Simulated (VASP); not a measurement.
# Si15Ge (F-43m) in VASP: relaxation of cell and atoms with PBEsol

Aim: the relaxation of cell and atoms of Si15Ge with PBEsol.

Everything below comes from runs of VASP 6.6.1. Logs are shortened: lines on timing, memory, paths and dates and some standing lists are left out, and cuts for length are marked.

## 1. The cell of the first run

Symmetry: F-43m, No. 216, cubic system. Conventional cell: a = 10.883 Å, b = 10.883 Å, c = 10.883 Å, α = 90.00°, β = 90.00°, γ = 90.00°. Within 3.1 Å of Ge (site symmetry -43m) lie 4 Si at 2.36 Å. Within 3.1 Å of Si (site symmetry 2mm) lie 4 Si at 2.36 Å. Within 3.1 Å of Si (site symmetry -43m) lie 4 Si at 2.36 Å. Within 3.1 Å of Si (site symmetry 3m) lie 1 Ge at 2.36 Å and 3 Si at 2.36 Å. Si (site symmetry 3m) has 4 Si at 2.36 Å within 3.1 Å.

## 2. Relaxation of cell and atoms, PBEsol

INCAR reads:

```
PREC = Accurate ; ENCUT = 600
EDIFF = 1E-6 ; ISMEAR = 0
SIGMA = 0.02 ; LREAL = Auto
LASPH = T ; NELM = 80
ALGO = Normal ; ISIF = 3
LWAVE = F ; LCHARG = F
GGA = PS ; IBRION = 2
NSW = 100 ; EDIFFG = -0.005
```

KPOINTS reads:

```
regular mesh
0
Gamma
  6 6 6
```

POSCAR reads:

```
Si15Ge
1.0
    0.0000000000      5.4415387500      5.4415387500
    5.4415387500      0.0000000000      5.4415387500
    5.4415387500      5.4415387500      0.0000000000
Ge Si
1 15
Direct
    0.3750000000      0.3750000000      0.3750000000
    0.3750000000      0.3750000000      0.8750000000
    0.3750000000      0.8750000000      0.3750000000
    0.3750000000      0.8750000000      0.8750000000
    0.8750000000      0.3750000000      0.3750000000
    0.8750000000      0.3750000000      0.8750000000
    0.8750000000      0.8750000000      0.3750000000
    0.8750000000      0.8750000000      0.8750000000
    0.2500000000      0.2500000000      0.2500000000
    0.2500000000      0.2500000000      0.7500000000
    0.2500000000      0.7500000000      0.2500000000
    0.2500000000      0.7500000000      0.7500000000
    0.7500000000      0.2500000000      0.2500000000
    0.7500000000      0.2500000000      0.7500000000
    0.7500000000      0.7500000000      0.2500000000
    0.7500000000      0.7500000000      0.7500000000
```

Potentials or basis: VASP PAW PBE potentials, release 64 (Ge_d, Si).

Run with:

```bash
$ cat potpaw_PBE.64/Ge_d/POTCAR potpaw_PBE.64/Si/POTCAR > POTCAR
$ mpirun -np 1 vasp_std > vasp.out
```

OUTCAR:

```text
PREC = Accurate
   ENCUT = 600
   EDIFF = 1E-6
   ISMEAR = 0
   LREAL = Auto
   LASPH = T
   NELM = 80
   ISIF = 3
   GGA = PS
   IBRION = 2
   NSW = 100
   EDIFFG = -0.005

 ion  position               nearest neighbor table
   1  0.375  0.375  0.375-   9 2.36  10 2.36  11 2.36  13 2.36
   2  0.375  0.375  0.875-  10 2.36   9 2.36  12 2.36  14 2.36
   3  0.375  0.875  0.375-  11 2.36   9 2.36  12 2.36  15 2.36
   4  0.375  0.875  0.875-  12 2.36  11 2.36  10 2.36  16 2.36
   5  0.875  0.375  0.375-  13 2.36   9 2.36  14 2.36  15 2.36
   6  0.875  0.375  0.875-  14 2.36  13 2.36  10 2.36  16 2.36
[... 8 lines left out ...]
  15  0.750  0.750  0.250-   7 2.36   5 2.36   3 2.36   8 2.36
  16  0.750  0.750  0.750-   8 2.36   6 2.36   7 2.36   4 2.36

  LATTYP: Found a face centered cubic cell.
 ALAT       =    10.8830775000

  Lattice vectors:

 A1 = (   0.0000000000,   5.4415387500,   5.4415387500)
 A2 = (   5.4415387500,   0.0000000000,   5.4415387500)
 A3 = (   5.4415387500,   5.4415387500,   0.0000000000)

Analysis of symmetry for initial positions (statically):
=====================================================================
 Subroutine PRICEL returns:
 Original cell was already a primitive cell.

 Routine SETGRP: Setting up the symmetry group for a
 face centered cubic supercell.

 Subroutine GETGRP returns: Found 24 space group operations
 (whereof  6 operations were pure point group operations)
 out of a pool of 48 trial point group operations.

The static configuration has the point symmetry C_3v.
 The point group associated with its full space group is T_d .

Analysis of symmetry for dynamics (positions and initial velocities):
=====================================================================
 Subroutine PRICEL returns:
 Original cell was already a primitive cell.

 Routine SETGRP: Setting up the symmetry group for a
 face centered cubic supercell.

 Subroutine GETGRP returns: Found 24 space group operations
 (whereof  6 operations were pure point group operations)
 out of a pool of 48 trial point group operations.

The dynamic configuration has the point symmetry C_3v.
 The point group associated with its full space group is T_d .

 Subroutine INISYM returns: Found 24 space group operations
 (whereof  6 operations are pure point group operations),
 and found     1 'primitive' translations

----------------------------------------------------------------------------------------

                                     Primitive cell

  volume of cell :     322.2517

  direct lattice vectors                    reciprocal lattice vectors
     0.000000000  5.441538750  5.441538750    -0.091885774  0.091885774  0.091885774
     5.441538750  0.000000000  5.441538750     0.091885774 -0.091885774  0.091885774
     5.441538750  5.441538750  0.000000000     0.091885774  0.091885774 -0.091885774

  length of vectors
     7.695497900  7.695497900  7.695497900     0.159150829  0.159150829  0.159150829

  position of ions in fractional coordinates (direct lattice)
     0.375000000  0.375000000  0.375000000
     0.375000000  0.375000000  0.875000000
     0.375000000  0.875000000  0.375000000
     0.375000000  0.875000000  0.875000000
     0.875000000  0.375000000  0.375000000
     0.875000000  0.375000000  0.875000000
[... 8 lines left out ...]
     0.750000000  0.750000000  0.250000000
     0.750000000  0.750000000  0.750000000

  ion indices of the primitive-cell ions
   primitive index   ion index
                 1           1
                 2           2
                 3           3
                 4           4
                 5           5
                 6           6
[... 8 lines left out ...]
                15          15
                16          16

----------------------------------------------------------------------------------------

 KPOINTS: regular mesh

Automatic generation of k-mesh.
 Grid dimensions read from file:
 generate k-points for:    6    6    6

 Generating k-lattice:

  Cartesian coordinates                     Fractional coordinates (reciprocal lattice)
    -0.015314296  0.015314296  0.015314296     0.166666667  0.000000000  0.000000000
     0.015314296 -0.015314296  0.015314296     0.000000000  0.166666667  0.000000000
     0.015314296  0.015314296 -0.015314296     0.000000000  0.000000000  0.166666667

  Length of vectors
     0.026525138  0.026525138  0.026525138

  Shift w.r.t. Gamma in fractional coordinates (k-lattice)
     0.000000000  0.000000000  0.000000000

 Subroutine IBZKPT returns following result:
 ===========================================

 Found     16 irreducible k-points:

 Following reciprocal coordinates:
            Coordinates               Weight
  0.000000  0.000000  0.000000      1.000000
  0.166667  0.000000  0.000000      8.000000
  0.333333  0.000000  0.000000      8.000000
  0.500000  0.000000  0.000000      4.000000
  0.166667  0.166667  0.000000      6.000000
  0.333333  0.166667  0.000000     24.000000
[... 8 lines left out ...]
 -0.333333  0.333333  0.166667     24.000000
 -0.333333  0.500000  0.166667     12.000000
   k-points           NKPTS =     16   k-points in BZ     NKDIM =     16   number of bands    NBANDS=     46
   number of dos      NEDOS =    301   number of ions     NIONS =     16
   total plane-waves  NPLWV = 262144
   dimension x,y,z NGX =    64 NGY =   64 NGZ =   64
   dimension x,y,z NGXF=   128 NGYF=  128 NGZF=  128
   ions per type =               1  15
   NGX,Y,Z   is equivalent  to a cutoff of  13.83, 13.83, 13.83 a.u.
   NGXF,Y,Z  is equivalent  to a cutoff of  27.65, 27.65, 27.65 a.u.
 SYSTEM =  unknown system
   PREC   = accura    normal or accurate (medium, high low for compatibility)
   ISTART =      0    job   : 0-new  1-cont  2-samecut
   ICHARG =      2    charge: 1-file 2-atom 10-const
   ISPIN  =      1    spin polarized calculation?
   LNONCOLLINEAR =      F non collinear calculations
   LSORBIT =      F    spin-orbit coupling
   LASPH  =      T    aspherical Exc in radial PAW
   ENCUT  =  600.0 eV  44.10 Ry    6.64 a.u.  15.37 15.37 15.37*2*pi/ulx,y,z
   NELM   =     80;   NELMIN=  2; NELMDL= -5     # of ELM steps
   EDIFF  = 0.1E-05   stopping-criterion for ELM
   LREAL  =      T    real-space projection
   EDIFFG = -.5E-02   stopping-criterion for IOM
   NSW    =    100    number of steps for IOM
   IBRION =      2    ionic relax: 0-MD 1-quasi-New 2-CG
   NFREE  =      1    steps in history (QN), initial steepest desc. (CG)
   ISIF   =      3    stress and relaxation
   ISYM   =      2    0-nonsym 1-usesym 2-fastsym
   POTIM  = 0.5000    time-step for ionic-motion
   TEBEG  =    0.0;   TEEND  =   0.0 temperature during run
   PSTRESS=    0.0 pullay stress
   NELECT =      74.0000    total number of electrons
   NUPDOWN=      -1.0000    fix difference up-down
   EMIN   =  10.00;   EMAX   =-10.00  energy-range for DOS
   EFERMI =   0.00;   METHOD = LEGACY
   ISMEAR =     0;   SIGMA  =   0.02  broadening in eV -4-tet -1-fermi 0-gaus
   EFERMI_NEDOS =   21; number of points for ismear=-14 and -15
   IALGO  =     38    algorithm
   IMIX   =      4    mixing-type and parameters
     AMIX     =   0.40;   BMIX     =  1.00
     AMIX_MAG =   1.60;   BMIX_MAG =  1.00
  volume/ion in A,a.u.               =      20.14       135.92
  Fermi-wavevector in a.u.,A,eV,Ry     =   1.002506  1.894462 13.674106  1.005018
  Thomas-Fermi vector in A             =   2.134998
   LORBIT       =      0    0 simple, 1 ext, 2 COOP (PROOUT), +10 PAW based schemes
   GGA     = PS    functional components
   LHFCALC =     F    Hartree Fock is set to
   AEXX    =    0.0000 exact exchange contribution
   IVDW    =     0    specifies the selected vdW correction
   LEPSILON=     F    determine dielectric tensor
   LRPA    =     F    only Hartree local field effects (RPA)
 conjugate gradient relaxation of ions
 non-spin polarized calculation
 Gauss-broadening in eV      SIGMA  =   0.02
  energy-cutoff  :      600.00
  volume of cell :      322.25
 maximum number of plane-waves:     10849
 NGX is ok and might be reduce to    64
   NGX = 31   NGY = 31   NGZ = 31

--------------------------------------- Ionic step        1  -------------------------------------------

 number of electron      74.0000006 magnetization

 Free energy of the ion-electron system (eV)
  ---------------------------------------------------
  ext. energy  EPLUGINS =         0.00000000
  ---------------------------------------------------
  free energy    TOTEN  =       -91.08097889 eV

  energy without entropy =      -91.08097889  energy(sigma->0) =      -91.08097889

------------------------ aborting loop because EDIFF is reached ----------------------------------------

  FORCE on cell =-STRESS in cart. coord.  units (eV):
  Direction    XX          YY          ZZ          XY          YZ          ZX
  --------------------------------------------------------------------------------------
  -------------------------------------------------------------------------------------
  Total        0.5989534      0.5989534      0.5989534      0.0000000      0.0000000     -0.0000000
  in kB        2.9778883      2.9778883      2.9778883      0.0000000      0.0000000     -0.0000000
  external PRESSURE =       2.9778883 kB  Pullay stress =       0.0000000 kB
[... 131 lines left out ...]
  FREE ENERGIE OF THE ION-ELECTRON SYSTEM (eV)
  ---------------------------------------------------
  free  energy   TOTEN  =       -91.1012306030 eV

  energy  without entropy=      -91.1012306030  energy(sigma->0) =      -91.10123060

[... ionic steps 4 to 10 ...]

--------------------------------------- Ionic step       11  -------------------------------------------

 number of electron      74.0000007 magnetization

------------------------ aborting loop because EDIFF is reached ----------------------------------------

  FORCE on cell =-STRESS in cart. coord.  units (eV):
  Direction    XX          YY          ZZ          XY          YZ          ZX
  --------------------------------------------------------------------------------------
  -------------------------------------------------------------------------------------
  Total       -0.1212705     -0.1212705     -0.1212705      0.0000000      0.0000000     -0.0000000
  in kB       -0.6008012     -0.6008012     -0.6008012      0.0000000      0.0000000     -0.0000000
  external PRESSURE =      -0.6008012 kB  Pullay stress =       0.0000000 kB
[... 85 lines left out ...]
  energy  without entropy=      -91.1022940251  energy(sigma->0) =      -91.10229403

--------------------------------------- Ionic step       13  -------------------------------------------

 number of electron      74.0000007 magnetization

 Free energy of the ion-electron system (eV)
  ---------------------------------------------------
  ext. energy  EPLUGINS =         0.00000000
  ---------------------------------------------------
  free energy    TOTEN  =       -91.10236211 eV

  energy without entropy =      -91.10236211  energy(sigma->0) =      -91.10236211

 E-fermi :   5.8138     XC(G=0):  -9.5914

 val. band max:        5.7148939626   @ k =   0.0000   0.0000   0.0000
 cond. band min:       6.1203178097   @ k =   0.0000   0.0000   0.0000
 fundamental gap:      0.4054238470
 Fermi energy:         5.8137955420

 k-point     1 :       0.0000    0.0000    0.0000
  band No.  band energies     occupation
      1     -18.3603      2.00000
      2     -18.3603      2.00000
      3     -18.3603      2.00000
      4     -18.3333      2.00000
      5     -18.3333      2.00000
      6      -6.3325      2.00000
[... 816 lines left out ...]
  FREE ENERGIE OF THE ION-ELECTRON SYSTEM (eV)
  ---------------------------------------------------
  free  energy   TOTEN  =       -91.1023621119 eV

  energy  without entropy=      -91.1023621119  energy(sigma->0) =      -91.10236211

 reached required accuracy - stopping structural energy minimisation
```

Run time: 35 min. Hardware: 1 thread of AMD EPYC 9R45 (Zen 5), shared host; peak memory 0.69 GiB.

What came out:

* Free energy: -91.1024 eV
* Relaxed volume: 20.20 Å³/atom
* Relaxed cell: a = 7.704 Å, b = 7.704 Å, c = 7.704 Å, α = 60.00°, β = 60.00°, γ = 60.00°
* Space group after relaxing (to 0.1 Å): F-43m (No. 216)
* Energy gained by relaxing: 1.3 meV/atom
* Ionic steps: 13
* Pressure after relaxing: 0.0 GPa
* Band gap on the k mesh: 0.41 eV

Step by step:
```csv
step,energy change (eV),largest force (eV/Å),pressure (GPa),volume (Å³)
1,0.0000,0.4104,0.30,322.25
2,-0.0199,0.0836,-0.20,324.00
3,-0.0203,0.0359,-0.22,324.26
4,-0.0213,0.0184,0.09,322.98
5,-0.0213,0.0186,0.00,323.21
6,-0.0213,0.0186,0.01,323.23
7,-0.0210,0.0163,-0.14,323.75
8,-0.0213,0.0186,0.02,323.26
9,-0.0212,0.0164,-0.08,323.50
10,-0.0213,0.0188,0.02,323.29
11,-0.0213,0.0186,-0.06,323.40
12,-0.0213,0.0186,0.00,323.31
13,-0.0214,0.0038,-0.01,323.27
```

Final structure:
```cif
data_structure
_symmetry_space_group_name_H-M 'P 1'
_symmetry_Int_Tables_number 1
_cell_length_a 7.7036
_cell_length_b 7.7036
_cell_length_c 7.7036
_cell_angle_alpha 60.000
_cell_angle_beta 60.000
_cell_angle_gamma 60.000
_cell_volume 323.27
loop_
_atom_site_label
_atom_site_type_symbol
_atom_site_fract_x
_atom_site_fract_y
_atom_site_fract_z
_atom_site_occupancy
Ge1 Ge 0.37500 0.37500 0.37500 1
Si1 Si 0.37499 0.37499 0.87501 1
Si2 Si 0.37499 0.87501 0.37499 1
Si3 Si 0.37499 0.87501 0.87501 1
Si4 Si 0.87501 0.37499 0.37499 1
Si5 Si 0.87501 0.37499 0.87501 1
Si6 Si 0.87501 0.87501 0.37499 1
Si7 Si 0.87500 0.87500 0.87500 1
Si8 Si 0.24868 0.24868 0.24868 1
Si9 Si 0.24868 0.24868 0.75395 1
Si10 Si 0.24868 0.75395 0.24868 1
Si11 Si 0.24987 0.75004 0.75004 1
Si12 Si 0.75395 0.24868 0.24868 1
Si13 Si 0.75004 0.24987 0.75004 1
Si14 Si 0.75004 0.75004 0.24987 1
Si15 Si 0.75004 0.75004 0.75004 1
```

Levels at points of the mesh, in eV from the valence-band top:
| k point | band 34 | band 35 | band 36 | band 37 | band 38 | band 39 | band 40 | band 41 |
| --- | --- | --- | --- | --- | --- | --- | --- | --- |
| (0.00, 0.00, 0.00) | -1.16 | 0.00 | 0.00 | 0.00 | 0.41 | 0.62 | 0.62 | 0.62 |
| (0.50, 0.00, 0.00) | -0.81 | -0.81 | -0.73 | -0.73 | 1.32 | 1.36 | 1.37 | 1.37 |
| (0.50, 0.50, 0.00) | -1.41 | -1.35 | -1.31 | -1.31 | 0.98 | 1.06 | 2.30 | 2.30 |

Caveat: the PAW data sets were made with another functional, which shifts forces and pressure a little.
